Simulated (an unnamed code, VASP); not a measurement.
One calculation of Ir, two programs

File INCAR:

```
SYSTEM = Ir
PREC = Accurate
ENCUT = 520
EDIFF = 1E-6
ISMEAR = 0
SIGMA = 0.15
LREAL = .FALSE.
LASPH = .TRUE.
NELM = 100
ALGO = Fast
ISIF = 2
LWAVE = .FALSE.
LCHARG = .FALSE.
GGA = PE
NBANDS = 16
```

The input KPOINTS:

```
Automatic mesh
0
G
  24 24 12
  0 0 0
```

The input POSCAR:

```
Ir
1.0
    2.6653403988      0.0000000000      0.0000000000
   -1.3326701994      2.3082524951      0.0000000000
    0.0000000000      0.0000000000      4.7550262051
Ir
2
Direct
    0.6666666667      0.3333333333      0.7500000000
    0.3333333333      0.6666666667      0.2500000000
```

Input for the unnamed code:

```yaml
crystal:
  lattice:
    - [2.6653403988, 0.0, 0.0]
    - [-1.3326701994, 2.3082524951, 0.0]
    - [0.0, 0.0, 4.7550262051]
  atoms:
    - { symbol: Ir, position: [0.6666666667, 0.3333333333, 0.75] }
    - { symbol: Ir, position: [0.3333333333, 0.6666666667, 0.25] }
basis:
  ecutwfc: 420
kpoints:
  mp_grid: { grid: [24, 24, 12] }
hamiltonian:
  xc: pbe
scf:
  occupations: { method: gaussian, width: 0.15 }
output:
  forces: true
  stress: true
  eigenvalues: true
```

Alike in both runs: task single point; functional PBE; k mesh 24 × 24 × 12; occupations gaussian, width 0.15 eV; no spin polarisation.

```csv
,VASP,unnamed code
version,VASP 6.6.1,unnamed code
potentials or method,"VASP PAW PBE potentials, release 64 (Ir)","scalar-relativistic, plane waves, PAW"
plane-wave cutoff (eV),520,420
valence electrons in the cell,18,34
```

The unnamed code gave:

* gap on the k mesh at the Fermi level (eV): none
* pressure (GPa): 2.2
* traceless stress, the component that is largest in VASP (GPa): -22.40

**Question.** What did VASP give for the same quantities?

**Answer.** gap on the k mesh at the Fermi level (eV): none; pressure (GPa): 2.7; traceless stress, the component that is largest in VASP (GPa): -22.38.

A gap of «none» marks a metal or a gap that the smearing closes. With one functional, cell and mesh, what is left measures potentials, basis and numerics. VASP's potentials hold 18 valence electrons a cell and the unnamed code's 34, so a difference there can come from the potentials and not from the codes.

Spin-orbit coupling is off throughout.

How long it took:

|  | unnamed code | VASP |
| --- | --- | --- |
| wall time | 25 s | not given |
| run on | 1 thread | 1 core |
| processor | AMD EPYC (Zen 3) | Intel Xeon 6975P-C (Granite Rapids) |
| launch command | `dft run input.yaml --threads 1 --pin off --max-ram 2560MiB --backend cpu --events-out ev --progress --plain --runs-dir out` | `mpirun -np 1 vasp_std > vasp.out` |

Each time is that of a single run on a host shared with other jobs, which can slow it. A run may also have computed things that aren't shown. The unnamed code was a development build.
